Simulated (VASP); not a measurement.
# Te2Mo (P6_3/mmc) in VASP: a series of runs

The runs below take Te2Mo through single point, with r2SCAN.

Everything below comes from runs of VASP 6.6.1. Logs are shortened: lines on timing, memory, paths and dates and some standing lists are left out, and cuts for length are marked.

### Step 1. The cell of the first run

The structure is hexagonal, space group P6_3/mmc (No. 194). The conventional cell has a = 3.436 Å, b = 3.436 Å, c = 13.751 Å, α = 90.00°, β = 90.00°, γ = 120.00°. Within 3.6 Å of Mo (site symmetry -6m2) lie 6 Te at 2.69 Å and 6 Mo at 3.44 Å. Te (site symmetry 3m) has 3 Mo at 2.69 Å and 10 Te at 3.44 to 3.79 Å within 3.8 Å.

### Step 2. Single point, r2SCAN (strain -3.0%)

Input file POSCAR:

```
Te2Mo
1.0
    3.4358672111      0.0000000000      0.0000000000
   -1.7179336055      2.9755482888      0.0000000000
    0.0000000000      0.0000000000     13.7513718072
Mo Te
2 4
Direct
    0.3333333333      0.6666666667      0.2500000000
    0.6666666667      0.3333333333      0.7500000000
    0.6666666667      0.3333333333      0.3825831364
    0.6666666667      0.3333333333      0.1174168636
    0.3333333333      0.6666666667      0.8825831364
    0.3333333333      0.6666666667      0.6174168636
```

Input file INCAR.step1:

```
SYSTEM = Te2Mo
PREC = Accurate ; ENCUT = 520
ISMEAR = 0 ; SIGMA = 0.01
LREAL = .FALSE. ; LASPH = .TRUE.
NELM = 80 ; NBANDS = 35
GGA = PE ; ALGO = Normal
EDIFF = 1E-4 ; LWAVE = .TRUE.
LCHARG = .FALSE.
```

Input file INCAR.step2:

```
SYSTEM = Te2Mo
PREC = Accurate ; ENCUT = 520
EDIFF = 1E-6 ; ISMEAR = 0
SIGMA = 0.01 ; LREAL = .FALSE.
LASPH = .TRUE. ; NELM = 80
ALGO = Normal ; ISIF = 2
LWAVE = .FALSE. ; LCHARG = .FALSE.
METAGGA = R2SCAN ; LMIXTAU = .TRUE.
NBANDS = 35 ; ISTART = 1
```

Input file KPOINTS:

```
regular mesh
0
G
  12 12 2
  0 0 0
```

Potentials or basis: VASP PAW PBE potentials, release 64 (Mo_sv, Te).

Started as:

```
cat potpaw_PBE.64/Mo_sv/POTCAR potpaw_PBE.64/Te/POTCAR > POTCAR
cp INCAR.step1 INCAR
mpirun -np 1 vasp_std > vasp.out
cp INCAR.step2 INCAR
mpirun -np 1 vasp_std > vasp.out
```

OUTCAR:

```text
SYSTEM = Te2Mo
   PREC = Accurate
   ENCUT = 520
   EDIFF = 1E-6
   ISMEAR = 0
   LREAL = .FALSE.
   LASPH = .TRUE.
   NELM = 80
   ISIF = 2
   METAGGA = R2SCAN
   ISTART = 1

 ion  position               nearest neighbor table
   1  0.333  0.667  0.250-   3 2.69   4 2.69   3 2.69   4 2.69   3 2.69   4 2.69
   2  0.667  0.333  0.750-   5 2.69   6 2.69   5 2.69   6 2.69   5 2.69   6 2.69
   3  0.667  0.333  0.383-   1 2.69   1 2.69   1 2.69   4 3.65
   4  0.667  0.333  0.117-   1 2.69   1 2.69   1 2.69   3 3.65
   5  0.333  0.667  0.883-   2 2.69   2 2.69   2 2.69   6 3.65
   6  0.333  0.667  0.617-   2 2.69   2 2.69   2 2.69   5 3.65

  LATTYP: Found a hexagonal cell.
 ALAT       =     3.4358672111
 C/A-ratio  =     4.0023001363

  Lattice vectors:

 A1 = (   3.4358672111,   0.0000000000,   0.0000000000)
 A2 = (  -1.7179336055,   2.9755482888,   0.0000000000)
 A3 = (   0.0000000000,   0.0000000000,  13.7513718072)

Analysis of symmetry for initial positions (statically):
=====================================================================
 Subroutine PRICEL returns:
 Original cell was already a primitive cell.

 Routine SETGRP: Setting up the symmetry group for a
 hexagonal supercell.

 Subroutine GETGRP returns: Found 24 space group operations
 (whereof 12 operations were pure point group operations)
 out of a pool of 24 trial point group operations.

The static configuration has the point symmetry D_3d.
 The point group associated with its full space group is D_6h.

Analysis of symmetry for dynamics (positions and initial velocities):
=====================================================================
 Subroutine PRICEL returns:
 Original cell was already a primitive cell.

 Routine SETGRP: Setting up the symmetry group for a
 hexagonal supercell.

 Subroutine GETGRP returns: Found 24 space group operations
 (whereof 12 operations were pure point group operations)
 out of a pool of 24 trial point group operations.

The dynamic configuration has the point symmetry D_3d.
 The point group associated with its full space group is D_6h.

 Subroutine INISYM returns: Found 24 space group operations
 (whereof 12 operations are pure point group operations),
 and found     1 'primitive' translations

----------------------------------------------------------------------------------------

                                     Primitive cell

[... 94 lines left out ...]
   LSORBIT =      F    spin-orbit coupling
   LASPH  =      T    aspherical Exc in radial PAW
   ENCUT  =  520.0 eV  38.22 Ry    6.18 a.u.   6.39  6.39 25.57*2*pi/ulx,y,z
   NELM   =     80;   NELMIN=  2; NELMDL=  0     # of ELM steps
   EDIFF  = 0.1E-05   stopping-criterion for ELM
   LREAL  =      F    real-space projection
   EDIFFG = 0.1E-04   stopping-criterion for IOM
   NSW    =      0    number of steps for IOM
   IBRION =     -1    ionic relax: 0-MD 1-quasi-New 2-CG
   NFREE  =      0    steps in history (QN), initial steepest desc. (CG)
   ISIF   =      2    stress and relaxation
   ISYM   =      2    0-nonsym 1-usesym 2-fastsym
   POTIM  = 0.5000    time-step for ionic-motion
   TEBEG  =    0.0;   TEEND  =   0.0 temperature during run
   PSTRESS=    0.0 pullay stress
   NELECT =      52.0000    total number of electrons
   NUPDOWN=      -1.0000    fix difference up-down
   EMIN   =  10.00;   EMAX   =-10.00  energy-range for DOS
   EFERMI =   0.00;   METHOD = LEGACY
   ISMEAR =     0;   SIGMA  =   0.01  broadening in eV -4-tet -1-fermi 0-gaus
   EFERMI_NEDOS =   21; number of points for ismear=-14 and -15
   IALGO  =     38    algorithm
   IMIX   =      4    mixing-type and parameters
     AMIX     =   0.40;   BMIX     =  1.00
     AMIX_MAG =   1.60;   BMIX_MAG =  1.00
  volume/ion in A,a.u.               =      23.43       158.12
  Fermi-wavevector in a.u.,A,eV,Ry     =   1.175149  2.220709 18.789297  1.380974
  Thomas-Fermi vector in A             =   2.311534
   LORBIT       =      0    0 simple, 1 ext, 2 COOP (PROOUT), +10 PAW based schemes
   METAGGA = R2SCAN    functional components
   LHFCALC =     F    Hartree Fock is set to
   AEXX    =    0.0000 exact exchange contribution
   IVDW    =     0    specifies the selected vdW correction
   LEPSILON=     F    determine dielectric tensor
   LRPA    =     F    only Hartree local field effects (RPA)
 non-spin polarized calculation
 Gauss-broadening in eV      SIGMA  =   0.01
  energy-cutoff  :      520.00
  volume of cell :      140.59
 maximum number of plane-waves:      3819
 NGX is ok and might be reduce to    28

 number of electron      51.9999999 magnetization

 Free energy of the ion-electron system (eV)
  ---------------------------------------------------
  ext. energy  EPLUGINS =         0.00000000
  ---------------------------------------------------
  free energy    TOTEN  =      -155.31820890 eV

  energy without entropy =     -155.31820890  energy(sigma->0) =     -155.31820890

 E-fermi :   9.0903     XC(G=0): -11.4051

 val. band max:        8.8916472875   @ k =   0.3333   0.3333   0.0000
 cond. band min:       9.7049585497   @ k =   0.2500   0.1667   0.0000
 fundamental gap:      0.8133112622
 Fermi energy:         9.0902930888

 k-point     1 :       0.0000    0.0000    0.0000
  band No.  band energies     occupation
      1     -53.7807      2.00000
      2     -53.7807      2.00000
      3     -27.2791      2.00000
      4     -27.2791      2.00000
      5     -27.0809      2.00000
      6     -27.0809      2.00000
[... 901 lines left out ...]
     34      12.7395      0.00000
     35      14.5796      0.00000

 [... further k-points ...]
[... 5 lines left out ...]
  --------------------------------------------------------------------------------------
  -------------------------------------------------------------------------------------
  Total        6.7676160      6.7676160      4.0695254      0.0000000      0.0000000      0.0000000
  in kB       77.1253046     77.1253046     46.3772455      0.0000000      0.0000000      0.0000000
  external PRESSURE =      66.8759516 kB  Pullay stress =       0.0000000 kB

 VOLUME and BASIS-vectors are now :
 -----------------------------------------------------------------------------
  energy-cutoff  :      520.00
  volume of cell :      140.59
      direct lattice vectors                 reciprocal lattice vectors
     3.435867211  0.000000000  0.000000000     0.291047336  0.168036258  0.000000000
    -1.717933606  2.975548289  0.000000000     0.000000000  0.336072516  0.000000000
     0.000000000  0.000000000 13.751371807     0.000000000  0.000000000  0.072720018

 POSITION                                       TOTAL-FORCE (eV/Angst)
 -----------------------------------------------------------------------------------
     -0.00000      1.98370      3.43784        -0.000000      0.000000      0.000000
      1.71793      0.99185     10.31353         0.000000     -0.000000      0.000000
      1.71793      0.99185      5.26104        -0.000000      0.000000     -0.002917
      1.71793      0.99185      1.61464        -0.000000     -0.000000      0.002917
     -0.00000      1.98370     12.13673         0.000000      0.000000     -0.002917
     -0.00000      1.98370      8.49033         0.000000     -0.000000      0.002917
 -----------------------------------------------------------------------------------
    total drift:                                0.000000     -0.000000      0.000000

  FREE ENERGIE OF THE ION-ELECTRON SYSTEM (eV)
  ---------------------------------------------------
  free  energy   TOTEN  =      -155.3182088968 eV

  energy  without entropy=     -155.3182088968  energy(sigma->0) =     -155.31820890
```

OUTCAR.step1:

```text
SYSTEM = Te2Mo
   PREC = Accurate
   ENCUT = 520
   ISMEAR = 0
   LREAL = .FALSE.
   LASPH = .TRUE.
[... 1152 lines left out ...]
      1.71793      0.99185      1.61464         0.000000      0.000000     -0.278384
     -0.00000      1.98370     12.13673        -0.000000     -0.000000      0.278384
     -0.00000      1.98370      8.49033        -0.000000     -0.000000     -0.278384
 -----------------------------------------------------------------------------------
    total drift:                                0.000000     -0.000000      0.000000

  FREE ENERGIE OF THE ION-ELECTRON SYSTEM (eV)
  ---------------------------------------------------
  free  energy   TOTEN  =       -35.7479650658 eV

  energy  without entropy=      -35.7479650658  energy(sigma->0) =      -35.74796507
```

It took 7.7 min on 1 thread of AMD EPYC 9R45 (Zen 5), shared host; peak memory 0.37 GiB.

What came out:

- Free energy: -155.3182 eV
- Pressure: 6.7 GPa
- Band gap on the k mesh: 0.81 eV (least direct gap 1.09 eV)

Forces on the atoms (eV/Å):
```
Mo   0.000  0.000  0.000
Mo   0.000  0.000  0.000
Te   0.000  0.000 -0.003
Te   0.000  0.000  0.003
Te   0.000  0.000 -0.003
Te   0.000  0.000  0.003
```

Levels at points of the mesh, in eV from the valence-band top:
```tsv
k point	band 22	band 23	band 24	band 25	band 26	band 27	band 28	band 29	band 30	band 31
(0.00, 0.00, 0.00)	-0.99	-0.95	-0.95	-0.38	-0.02	3.31	3.31	3.50	3.50	3.53
(0.50, 0.00, 0.00)	-2.12	-1.11	-1.08	-0.54	-0.13	1.59	1.66	1.68	2.15	2.94
(0.00, 0.00, 0.50)	-0.97	-0.97	-0.97	-0.12	-0.12	3.35	3.35	3.35	3.35	3.75
(0.50, 0.00, 0.50)	-2.23	-1.07	-1.07	-0.34	-0.34	1.62	1.62	1.93	1.93	3.44
```

Caveat: the cell differs from its parent crystal (strain -3.0%); the cell stands under pressure; the PAW data sets were made with another functional, which shifts forces and pressure a little; spin-orbit coupling is left out, which moves the levels of the heavy elements. A k mesh can miss the band edges.

[end of part 1 of 2]
